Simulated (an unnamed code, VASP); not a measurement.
TaBe: VASP beside the unnamed code

```
CELL_PARAMETERS angstrom
2.99595 0.00000 0.00000
0.00000 2.99595 0.00000
0.00000 0.00000 2.99595
ATOMIC_POSITIONS crystal
Ta 0.00000 0.00000 0.00000
Be 0.50000 0.50000 0.50000
```

Alike in both runs: task relaxation of cell and atoms; functional PBE; k mesh 18 × 18 × 18; occupations gaussian, width 0.1 eV; no spin polarisation.

|  | VASP | unnamed code |
| --- | --- | --- |
| version | VASP 6.6.1 | unnamed code |
| potentials or method | VASP PAW PBE potentials, release 64 (Ta_pv, Be) | scalar-relativistic, plane waves, PAW |
| plane-wave cutoff (eV) | 600 | 420 |
| valence electrons in the cell | 13 | 15 |

|  | VASP | unnamed code | unnamed code less VASP |
| --- | --- | --- | --- |
| gap on the k mesh at the Fermi level, each at its own relaxed structure (eV) | none | none | - |
| relaxed volume (Å³/atom) | 13.42 | 13.40 | -0.011 |
| relaxed length of the cell vector where the two differ most in proportion (Å) | 2.994 | 2.993 | -0.0008 |

A gap of «none» marks a metal or a gap that the smearing closes. VASP's potentials hold 13 valence electrons a cell and the unnamed code's 15, so a difference there can come from the potentials and not from the codes.

Spin-orbit coupling is off throughout.

Time and hardware:

|  | VASP | unnamed code |
| --- | --- | --- |
| wall time | not given | 16 s |
| run on | 1 core | 1 thread |
| processor | virtual AMD Turin | Arm Neoverse V2 |
| launch command | `mpirun -np 1 vasp_std > vasp.out` | `dft run input.yaml --threads 1 --pin off --max-ram 2560MiB --backend cpu --events-out ev --progress --plain --runs-dir out` |

Each time is that of a single run on a shared host, so it is rough. The unnamed code's time covers its whole relaxation, of 4 steps. The unnamed code was a development build. These times show the scale of the cost.
